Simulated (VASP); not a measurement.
# CrBr2 (Fm-3m) in VASP: further runs, part 2 of 2

VASP 6.6.1. The steps go on from the part before.

## (3) Single point, LDA+U, collinear spin, ferromagnetic start

File INCAR:

```
ALGO     = Normal         # electronic algorithm
EDIFF    = 1E-6           # SCF threshold, eV
ENCUT    = 500            # plane-wave cutoff, eV
GGA      = CA             # functional
GGA_COMPAT= F            
ISIF     = 2              # what is computed and relaxed
ISMEAR   = 0              # smearing method
ISPIN    = 2              # spin polarisation
LASPH    = T              # aspherical terms in the spheres
LCHARG   = F              # write CHGCAR
LDAU     = T              # DFT+U
LDAUJ    = 0.9 0        
LDAUL    = 2 -1           # shell
LDAUPRINT= 1            
LDAUTYPE = 1            
LDAUU    = 5 0            # U, eV
LMAXMIX  = 4              # l up to which the mixer works
LORBIT   = 11             # projections on sites
LREAL    = F              # projectors in reciprocal space
LWAVE    = F              # write WAVECAR
MAGMOM   = 4 0 0          # initial moments
NBANDS   = 24             # bands
NELM     = 200            # most SCF steps
PREC     = Accurate       # precision mode
SIGMA    = 0.05           # smearing width, eV
```

File KPOINTS:

```
k-points
0
Gamma
  5 5 5
```

File POSCAR:

```
CrBr2
1.0
    0.0000000000      3.3075303600      3.3075303600
    3.3075303600      0.0000000000      3.3075303600
    3.3075303600      3.3075303600      0.0000000000
Cr Br
1 2
Direct
    0.0000000000      0.0000000000      0.0000000000
    0.2500000000      0.2500000000      0.2500000000
    0.7500000000      0.7500000000      0.7500000000
```

Potentials or basis: VASP PAW LDA potentials, release 64 (Cr_pv, Br).

Started as:

```bash
> cat potpaw_LDA.64/Cr_pv/POTCAR potpaw_LDA.64/Br/POTCAR > POTCAR
> mpirun -np 1 vasp_std > vasp.out
```

Run time: 45 s. Hardware: 1 thread of Intel Xeon 8481C, shared host; peak memory 0.19 GiB.

It converged, with:

- Free energy: -12.9287 eV
- Pressure: -1.3 GPa
- Band gap on the k mesh: zero (filled and empty bands overlap)
- Net moment: 4.00 μB per cell
- Site moments: Cr +3.98; Br -0.13 μB
- Valence electrons inside the program's atomic spheres: Cr 10.40; Br 4.86

Levels at points of the mesh, in eV from the Fermi level:
Spin up:
| k point | band 12 | band 13 | band 14 | band 15 | band 16 | band 17 | band 18 | band 19 |
| --- | --- | --- | --- | --- | --- | --- | --- | --- |
| (0.00, 0.00, 0.00) | -1.59 | -1.59 | 0.05 | 0.05 | 0.05 | 1.94 | 4.35 | 4.35 |
Spin down:
| k point | band 8 | band 9 | band 10 | band 11 | band 12 | band 13 | band 14 | band 15 |
| --- | --- | --- | --- | --- | --- | --- | --- | --- |
| (0.00, 0.00, 0.00) | -4.09 | -1.60 | -1.60 | -1.60 | 2.75 | 3.67 | 3.67 | 4.87 |

Eigenvalues of the final occupation matrices:
```csv
site,spin,trace,eigenvalues
site 1 d,1,4.06,0.75 0.75 0.75 0.90 0.90
site 1 d,2,0.12,0.01 0.01 0.04 0.04 0.04
```

Caveat: an empty level that is flat over the whole mesh can mark a ghost state of the potentials, or a narrow d or f band.

## (4) Single point, LDA+U, collinear spin, ferromagnetic start

File INCAR:

```
SYSTEM = CrBr2
ALGO = Normal
EDIFF = 1E-6
ENCUT = 500
GGA = CA
GGA_COMPAT = .FALSE.
ISIF = 2
ISMEAR = 0
ISPIN = 2
LASPH = .TRUE.
LCHARG = .FALSE.
LDAU = .TRUE.
LDAUJ = 0.9 0
LDAUL = 2 -1
LDAUPRINT = 1
LDAUTYPE = 1
LDAUU = 5 0
LMAXMIX = 4
LORBIT = 11
LREAL = .FALSE.
LWAVE = .FALSE.
MAGMOM = 4 0 0
NBANDS = 24
NELM = 200
PREC = Accurate
SIGMA = 0.05
```

File KPOINTS:

```
k-points
0
G
  5 5 5
  0 0 0
```

POSCAR is that of step 3.

Potentials or basis: VASP PAW LDA potentials, release 64 (Cr_pv, Br).

Started as:

```bash
> cat potpaw_LDA.64/Cr_pv/POTCAR potpaw_LDA.64/Br/POTCAR > POTCAR
> mpirun -np 1 vasp_std > vasp.out
```

OUTCAR:

```text
SYSTEM = CrBr2
   EDIFF = 1E-6
   ENCUT = 500
   GGA = CA
   ISIF = 2
   ISMEAR = 0
   ISPIN = 2
   LASPH = .TRUE.
   LORBIT = 11
   LREAL = .FALSE.
   NELM = 200
   PREC = Accurate

 ion  position               nearest neighbor table
   1  0.000  0.000  0.000-   3 2.86   3 2.86   3 2.86   2 2.86   3 2.86   2 2.86   2 2.86   2 2.86

   2  0.250  0.250  0.250-   1 2.86   1 2.86   1 2.86   1 2.86
   3  0.750  0.750  0.750-   1 2.86   1 2.86   1 2.86   1 2.86

  LATTYP: Found a face centered cubic cell.
 ALAT       =     6.6150607200

  Lattice vectors:

 A1 = (   0.0000000000,   3.3075303600,   3.3075303600)
[... 780 lines left out ...]
  energy-cutoff  :      500.00
  volume of cell :       72.37
      direct lattice vectors                 reciprocal lattice vectors
     0.000000000  3.307530360  3.307530360    -0.151170192  0.151170192  0.151170192
     3.307530360  0.000000000  3.307530360     0.151170192 -0.151170192  0.151170192
     3.307530360  3.307530360  0.000000000     0.151170192  0.151170192 -0.151170192

 POSITION                                       TOTAL-FORCE (eV/Angst)
 -----------------------------------------------------------------------------------
      0.00000      0.00000      0.00000        -0.000000     -0.000000     -0.000000
      1.65377      1.65377      1.65377        -0.000000     -0.000000     -0.000000
      4.96130      4.96130      4.96130         0.000000      0.000000      0.000000
 -----------------------------------------------------------------------------------
    total drift:                               -0.000000      0.000000      0.000000

  FREE ENERGIE OF THE ION-ELECTRON SYSTEM (eV)
  ---------------------------------------------------
  free  energy   TOTEN  =       -12.9287303007 eV

  energy  without entropy=      -12.9168217919  energy(sigma->0) =      -12.92277605

 total charge

# of ion       s       p       d       tot
------------------------------------------
    1        0.151   6.099   4.155  10.405
    2        1.625   3.208   0.022   4.855
    3        1.625   3.208   0.022   4.855
--------------------------------------------------
tot          3.402  12.515   4.199  20.116

 magnetization (x)

# of ion       s       p       d       tot
------------------------------------------
    1        0.028   0.020   3.929   3.976
    2        0.004  -0.143   0.007  -0.131
    3        0.004  -0.143   0.007  -0.131
--------------------------------------------------
tot          0.036  -0.266   3.944   3.714
```

Wall time 31 s (1 thread of Intel Xeon 8481C, shared host); peak memory 0.19 GiB.

Results:

```yaml
Free_energy: -12.9287 eV
Pressure: -1.3 GPa
Band_gap_on_the_k_mesh: zero (filled and empty bands overlap)
Net_moment: 4.00 μB per cell
Site_moments: Cr +3.98; Br -0.13 μB
Valence_electrons_inside_the_program's_atomic_spheres: Cr 10.40; Br 4.86
```

Eigenvalues of the final occupation matrices:
```csv
site,spin,trace,eigenvalues
site 1 d,1,4.06,0.75 0.75 0.75 0.90 0.90
site 1 d,2,0.12,0.01 0.01 0.04 0.04 0.04
```

Caveat: an empty level that is flat over the whole mesh can mark a ghost state of the potentials, or a narrow d or f band. The state reached can hang on the start; a lower one may exist.
